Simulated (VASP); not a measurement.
# Ti3AlN4 (P4/mmm) in VASP: notebook

The runs below take Ti3AlN4 through single point, with PBE.

Program: VASP 6.6.1. These are calculated values, not measurements. Logs are shortened: lines on timing, memory, paths and dates and some standing lists are left out, and cuts for length are marked.

## 1. The cell of the first run

It takes space group P4/mmm (No. 123, tetragonal). The conventional cell has a = 2.974 Å, b = 2.974 Å, c = 8.463 Å, α = 90.00°, β = 90.00°, γ = 90.00°. Ti (site symmetry 4/mmm) has 6 N at 2.10 to 2.20 Å within 2.8 Å. Within 2.7 Å of Ti (site symmetry 4mm) lie 6 N at 2.05 to 2.18 Å. Within 2.7 Å of Al (site symmetry 4/mmm) lie 6 N at 2.03 to 2.10 Å. N (site symmetry 4mm) has 1 Al at 2.03 Å and 5 Ti at 2.11 to 2.20 Å within 2.7 Å. Within 2.8 Å of N (site symmetry 4/mmm) lie 4 Al at 2.10 Å and 2 Ti at 2.18 Å. Within 2.7 Å of N (site symmetry 4/mmm) lie 6 Ti at 2.05 to 2.10 Å.

## 2. Single point, PBE

The input, INCAR:

```
SYSTEM = Ti3AlN4
ALGO     = Normal         ! electronic algorithm
EDIFF    = 1E-7           ! SCF threshold, eV
ENCUT    = 520            ! plane-wave cutoff, eV
GGA      = PE             ! functional
ISIF     = 2              ! what is computed and relaxed
ISMEAR   = 0              ! smearing method
LASPH    = .True.         ! aspherical terms in the spheres
LCHARG   = .False.        ! write CHGCAR
LREAL    = .False.        ! projectors in reciprocal space
LWAVE    = .False.        ! write WAVECAR
NBANDS   = 40             ! bands
NELM     = 80             ! most SCF steps
PREC     = Accurate       ! precision mode
SIGMA    = 0.1            ! smearing width, eV
```

The input, KPOINTS:

```
k-points
0
Gamma
  6 6 2
  0 0 0
```

The input, POSCAR:

```
Ti3AlN4
1.0
    2.9736551000      0.0000000000      0.0000000000
    0.0000000000      2.9736551000      0.0000000000
    0.0000000000      0.0000000000      8.4631224000
Ti Al N
3 1 4
Direct
    0.0000000000      0.0000000000      0.0000000000
    0.5000000000      0.5000000000      0.2427080000
    0.5000000000      0.5000000000      0.7572920000
    0.0000000000      0.0000000000      0.5000000000
    0.0000000000      0.0000000000      0.2596180000
    0.5000000000      0.5000000000      0.5000000000
    0.0000000000      0.0000000000      0.7403820000
    0.5000000000      0.5000000000      0.0000000000
```

Potentials or basis: VASP PAW PBE potentials, release 64 (Ti_sv, Al, N).

On the command line:

```bash
$ cat potpaw_PBE.64/Ti_sv/POTCAR potpaw_PBE.64/Al/POTCAR potpaw_PBE.64/N/POTCAR > POTCAR
$ mpirun -np 1 vasp_std > vasp.out
```

OUTCAR:

```text
SYSTEM = Ti3AlN4
   EDIFF = 1E-7
   ENCUT = 520
   GGA = PE
   ISIF = 2
   ISMEAR = 0
   LASPH = .True.
   LREAL = .False.
   NELM = 80
   PREC = Accurate

 ion  position               nearest neighbor table
   1  0.000  0.000  0.000-   8 2.10   8 2.10   8 2.10   8 2.10   5 2.20   7 2.20
   2  0.500  0.500  0.243-   8 2.05   5 2.11   5 2.11   5 2.11   5 2.11   6 2.18   4 3.03   4 3.03
                             4 3.03   4 3.03
   3  0.500  0.500  0.757-   8 2.05   7 2.11   7 2.11   7 2.11   7 2.11   6 2.18   4 3.03   4 3.03
                             4 3.03   4 3.03
   4  0.000  0.000  0.500-   5 2.03   7 2.03   6 2.10   6 2.10   6 2.10   6 2.10   3 3.03   3 3.03
                             2 3.03   3 3.03   2 3.03   2 3.03   3 3.03   2 3.03
   5  0.000  0.000  0.260-   4 2.03   2 2.11   2 2.11   2 2.11   2 2.11   1 2.20
   6  0.500  0.500  0.500-   4 2.10   4 2.10   4 2.10   4 2.10   2 2.18   3 2.18
   7  0.000  0.000  0.740-   4 2.03   3 2.11   3 2.11   3 2.11   3 2.11   1 2.20
   8  0.500  0.500  0.000-   2 2.05   3 2.05   1 2.10   1 2.10   1 2.10   1 2.10

  LATTYP: Found a simple tetragonal cell.
 ALAT       =     2.9736551000
 C/A-ratio  =     2.8460336237

  Lattice vectors:

 A1 = (   2.9736551000,   0.0000000000,   0.0000000000)
 A2 = (   0.0000000000,   2.9736551000,   0.0000000000)
 A3 = (   0.0000000000,   0.0000000000,   8.4631224000)

Analysis of symmetry for initial positions (statically):
=====================================================================
 Subroutine PRICEL returns:
 Original cell was already a primitive cell.

 Routine SETGRP: Setting up the symmetry group for a
 simple tetragonal supercell.

 Subroutine GETGRP returns: Found 16 space group operations
 (whereof 16 operations were pure point group operations)
 out of a pool of 16 trial point group operations.

The static configuration has the point symmetry D_4h.

Analysis of symmetry for dynamics (positions and initial velocities):
=====================================================================
 Subroutine PRICEL returns:
 Original cell was already a primitive cell.

 Routine SETGRP: Setting up the symmetry group for a
 simple tetragonal supercell.

 Subroutine GETGRP returns: Found 16 space group operations
 (whereof 16 operations were pure point group operations)
 out of a pool of 16 trial point group operations.

The dynamic configuration has the point symmetry D_4h.

 Subroutine INISYM returns: Found 16 space group operations
[... 108 lines left out ...]
   IBRION =     -1    ionic relax: 0-MD 1-quasi-New 2-CG
   NFREE  =      0    steps in history (QN), initial steepest desc. (CG)
   ISIF   =      2    stress and relaxation
   ISYM   =      2    0-nonsym 1-usesym 2-fastsym
   POTIM  = 0.5000    time-step for ionic-motion
   TEBEG  =    0.0;   TEEND  =   0.0 temperature during run
   PSTRESS=    0.0 pullay stress
   NELECT =      59.0000    total number of electrons
   NUPDOWN=      -1.0000    fix difference up-down
   EMIN   =  10.00;   EMAX   =-10.00  energy-range for DOS
   EFERMI =   0.00;   METHOD = LEGACY
   ISMEAR =     0;   SIGMA  =   0.10  broadening in eV -4-tet -1-fermi 0-gaus
   EFERMI_NEDOS =   21; number of points for ismear=-14 and -15
   IALGO  =     38    algorithm
   IMIX   =      4    mixing-type and parameters
     AMIX     =   0.40;   BMIX     =  1.00
     AMIX_MAG =   1.60;   BMIX_MAG =  1.00
  volume/ion in A,a.u.               =       9.35        63.13
  Fermi-wavevector in a.u.,A,eV,Ry     =   1.512359  2.857944 31.119650  2.287230
  Thomas-Fermi vector in A             =   2.622294
   LORBIT       =      0    0 simple, 1 ext, 2 COOP (PROOUT), +10 PAW based schemes
   GGA     = PE    functional components
   LHFCALC =     F    Hartree Fock is set to
   AEXX    =    0.0000 exact exchange contribution
   IVDW    =     0    specifies the selected vdW correction
   LEPSILON=     F    determine dielectric tensor
   LRPA    =     F    only Hartree local field effects (RPA)
 non-spin polarized calculation
 Gauss-broadening in eV      SIGMA  =   0.10
  energy-cutoff  :      520.00
  volume of cell :       74.84
 maximum number of plane-waves:      2034
 NGX is ok and might be reduce to    24

 number of electron      58.9999976 magnetization

 Free energy of the ion-electron system (eV)
  ---------------------------------------------------
  ext. energy  EPLUGINS =         0.00000000
  ---------------------------------------------------
  free energy    TOTEN  =       -73.02752177 eV

  energy without entropy =      -73.01234591  energy(sigma->0) =      -73.01993384

 E-fermi :  11.2615     XC(G=0): -12.7769

 val. band max:       11.2494560263   @ k =   0.1667   0.0000   0.0000
 cond. band min:      11.2902096148   @ k =   0.5000   0.1667   0.0000
 fundamental gap:      0.0407535885
 Fermi energy:        11.2615283373

 k-point     1 :       0.0000    0.0000    0.0000
  band No.  band energies     occupation
      1     -46.5663      2.00000
      2     -46.5520      2.00000
      3     -46.3194      2.00000
      4     -22.9984      2.00000
      5     -22.8998      2.00000
      6     -22.7137      2.00000
[... 849 lines left out ...]
     39      13.8986      0.00000
     40      14.5803      0.00000

------------------------ aborting loop because EDIFF is reached ----------------------------------------

  FORCE on cell =-STRESS in cart. coord.  units (eV):
  Direction    XX          YY          ZZ          XY          YZ          ZX
  --------------------------------------------------------------------------------------
  -------------------------------------------------------------------------------------
  Total        0.1851707      0.1851707      0.1824635      0.0000000      0.0000000      0.0000000
  in kB        3.9643404      3.9643404      3.9063829      0.0000000      0.0000000      0.0000000
  external PRESSURE =       3.9450212 kB  Pullay stress =       0.0000000 kB

 VOLUME and BASIS-vectors are now :
 -----------------------------------------------------------------------------
  energy-cutoff  :      520.00
  volume of cell :       74.84
      direct lattice vectors                 reciprocal lattice vectors
     2.973655100  0.000000000  0.000000000     0.336286478  0.000000000  0.000000000
     0.000000000  2.973655100  0.000000000     0.000000000  0.336286478  0.000000000
     0.000000000  0.000000000  8.463122400     0.000000000  0.000000000  0.118159700

 POSITION                                       TOTAL-FORCE (eV/Angst)
 -----------------------------------------------------------------------------------
      0.00000      0.00000      0.00000         0.000000      0.000000      0.000000
      1.48683      1.48683      2.05407         0.000000      0.000000     -0.027147
      1.48683      1.48683      6.40905         0.000000     -0.000000      0.027147
      0.00000      0.00000      4.23156         0.000000      0.000000      0.000000
      0.00000      0.00000      2.19718        -0.000000      0.000000      0.053467
      1.48683      1.48683      4.23156         0.000000      0.000000      0.000000
      0.00000      0.00000      6.26594         0.000000     -0.000000     -0.053467
      1.48683      1.48683      0.00000         0.000000      0.000000      0.000000
 -----------------------------------------------------------------------------------
    total drift:                                0.000000     -0.000000      0.000000

  FREE ENERGIE OF THE ION-ELECTRON SYSTEM (eV)
  ---------------------------------------------------
  free  energy   TOTEN  =       -73.0275217720 eV

  energy  without entropy=      -73.0123459082  energy(sigma->0) =      -73.01993384
```

OSZICAR:

```text
N       E                     dE             d eps       ncg     rms          rms(c)
DAV:   1     0.778322623353E+03    0.77832E+03   -0.28183E+04  1600   0.175E+03
DAV:   2     0.372250758786E+02   -0.74110E+03   -0.70687E+03  1640   0.538E+02
DAV:   3    -0.815629576898E+02   -0.11879E+03   -0.11577E+03  2176   0.191E+02
DAV:   4    -0.900574641964E+02   -0.84945E+01   -0.84607E+01  2424   0.508E+01
DAV:   5    -0.903800905064E+02   -0.32263E+00   -0.32239E+00  2336   0.845E+00    0.326E+01
DAV:   6    -0.730785832514E+02    0.17302E+02   -0.10786E+02  2336   0.717E+01    0.105E+01
DAV:   7    -0.731479340044E+02   -0.69351E-01   -0.15818E+01  2168   0.258E+01    0.844E+00
DAV:   8    -0.731181961619E+02    0.29738E-01   -0.17589E+00  2368   0.130E+01    0.498E+00
DAV:   9    -0.730579257875E+02    0.60270E-01   -0.10284E+00  2216   0.748E+00    0.182E+00
DAV:  10    -0.730235851949E+02    0.34341E-01   -0.19680E-01  2152   0.462E+00    0.721E-01
DAV:  11    -0.730276572264E+02   -0.40720E-02   -0.31381E-02  1992   0.133E+00    0.184E-01
DAV:  12    -0.730274824582E+02    0.17477E-03   -0.29382E-03  2104   0.409E-01    0.756E-02
DAV:  13    -0.730275255122E+02   -0.43054E-04   -0.41064E-04  2168   0.149E-01    0.366E-02
DAV:  14    -0.730275232351E+02    0.22772E-05   -0.77906E-05  2264   0.497E-02    0.125E-02
DAV:  15    -0.730275213801E+02    0.18549E-05   -0.14787E-05  2352   0.251E-02    0.416E-03
DAV:  16    -0.730275216767E+02   -0.29655E-06   -0.16667E-06  1880   0.777E-03    0.228E-03
DAV:  17    -0.730275217720E+02   -0.95314E-07   -0.34223E-07  1656   0.520E-03
   1 F= -.73027522E+02 E0= -.73019934E+02  d E =-.151759E-01
```

Run time: 1.7 min. Hardware: 1 thread of Oxide Virtual Turin-like, shared host; peak memory 0.17 GiB.

What came out:

```
Free energy            : -73.0275 eV
Pressure               : 0.4 GPa
Largest force          : 0.053 eV/Å
Band gap on the k mesh : zero (an odd number of electrons rules out a gap without spin polarisation)
```

Forces on the atoms (eV/Å):
```
Ti   0.000  0.000  0.000
Ti   0.000  0.000 -0.027
Ti   0.000  0.000  0.027
Al   0.000  0.000  0.000
N    0.000  0.000  0.053
N    0.000  0.000  0.000
N    0.000  0.000 -0.053
N    0.000  0.000  0.000
```

Caveat: the k points lie up to 0.37 Å⁻¹ apart, too coarse for converged energies and pressures of a metal; an odd number of electrons without spin polarisation forces a metal; a magnetic or distorted state may lie lower.

## 3. Single point, PBE

The input, INCAR:

```
  PREC = Accurate
  ENCUT = 520
  EDIFF = 1E-6
  ISMEAR = 0
  SIGMA = 0.2
  LREAL = F
  LASPH = T
  NELM = 100
  ALGO = Fast
  ISIF = 2
  LWAVE = F
  LCHARG = F
  GGA = PE
  NBANDS = 40
```

The input, KPOINTS:

```
regular mesh
0
Gamma
  8 8 4
```

POSCAR is that of step 2.

Potentials or basis: VASP PAW PBE potentials, release 64 (Ti_sv, Al, N).

On the command line:

```bash
$ cat potpaw_PBE.64/Ti_sv/POTCAR potpaw_PBE.64/Al/POTCAR potpaw_PBE.64/N/POTCAR > POTCAR
$ mpirun -np 1 vasp_std > vasp.out
```

It took 7.2 min on 1 thread of Oxide Virtual Turin-like, shared host; peak memory 0.23 GiB.

The run converged. Its results:

```yaml
Free_energy: -73.0569 eV
Pressure: 0.4 GPa
Largest_force: 0.027 eV/Å
Band_gap_on_the_k_mesh: zero (an odd number of electrons rules out a gap without spin polarisation)
```

Forces on the atoms (eV/Å):
```
Ti   0.000  0.000  0.000
Ti   0.000  0.000  0.027
Ti   0.000  0.000 -0.027
Al   0.000  0.000  0.000
N    0.000  0.000  0.020
N    0.000  0.000  0.000
N    0.000  0.000 -0.020
N    0.000  0.000  0.000
```

Stress tensor (GPa, compression positive):
```
0.21 0.00 0.00
0.00 0.21 0.00
0.00 0.00 0.84
```

Levels at points of the mesh, in eV from the Fermi level:
```tsv
k point	band 27	band 28	band 29	band 30	band 31	band 32	band 33	band 34
(0.00, 0.00, 0.00)	-2.01	-1.85	-1.85	-1.82	-1.06	-0.24	-0.24	0.72
(0.50, 0.00, 0.00)	-4.07	-2.71	0.97	1.38	1.46	1.77	1.77	1.82
(0.50, 0.50, 0.00)	-3.41	-2.83	-2.65	-2.65	0.98	0.98	1.81	1.84
(0.00, 0.00, 0.50)	-2.58	-2.28	-2.28	-2.08	-1.01	0.24	0.24	0.72
(0.50, 0.00, 0.50)	-3.84	-2.74	1.30	1.36	1.37	1.42	1.43	1.71
(0.50, 0.50, 0.50)	-4.45	-3.67	-1.69	-1.69	0.28	0.28	2.28	2.40
```

Caveat: an odd number of electrons without spin polarisation forces a metal; a magnetic or distorted state may lie lower.

The gap in the log of VASP goes by the Fermi energy; the results here count the filled bands.